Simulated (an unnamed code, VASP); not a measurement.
# TeWO in VASP and in the unnamed code

```
CELL_PARAMETERS angstrom
3.17296 0.00000 0.00000
-1.58648 2.74786 0.00000
0.00000 0.00000 30.64549
ATOMIC_POSITIONS crystal
W 0.33333 0.66667 0.30339
O 0.66667 0.33333 0.33811
Te 0.66667 0.33333 0.23954
```

Alike in both runs: task single point; functional r2SCAN; k mesh 12 × 12 × 1; no spin polarisation.

|  | VASP | unnamed code |
| --- | --- | --- |
| version | VASP 6.6.1 | unnamed code |
| potentials or method | VASP PAW PBE potentials, release 64 (W_sv, O, Te) | plane waves, PAW |
| plane-wave cutoff (eV) | 520 | 500 |
| occupations | gaussian, width 0.01 eV | fixed |
| valence electrons in the cell | 26 | 36 |

```csv
,VASP,unnamed code,unnamed code less VASP
gap on the k mesh at the Fermi level (eV),0.86,0.86,+0.002
rms of the force components (eV/Å),0.055,0.001,-0.0542
```

VASP's potentials were made for PBE, not for r2SCAN. Atom by atom the forces differ by 0.055 eV/Å (rms over components). VASP's potentials hold 26 valence electrons a cell and the unnamed code's 36, so a difference there can come from the potentials and not from the codes.

Spin-orbit coupling is off throughout.

How long it took:

- unnamed code: 23 s of wall time on 4 threads of an Intel Xeon at 2.5 GHz (Skylake/Cascade Lake), started by `dft run input.yaml --threads 4 --pin off --max-ram 5529MiB --backend cpu --events-out ev --progress --plain --runs-dir out`.

Each time is that of a single run on a shared host, so it is rough. A time includes anything else that the run computed. The unnamed code was a development build.
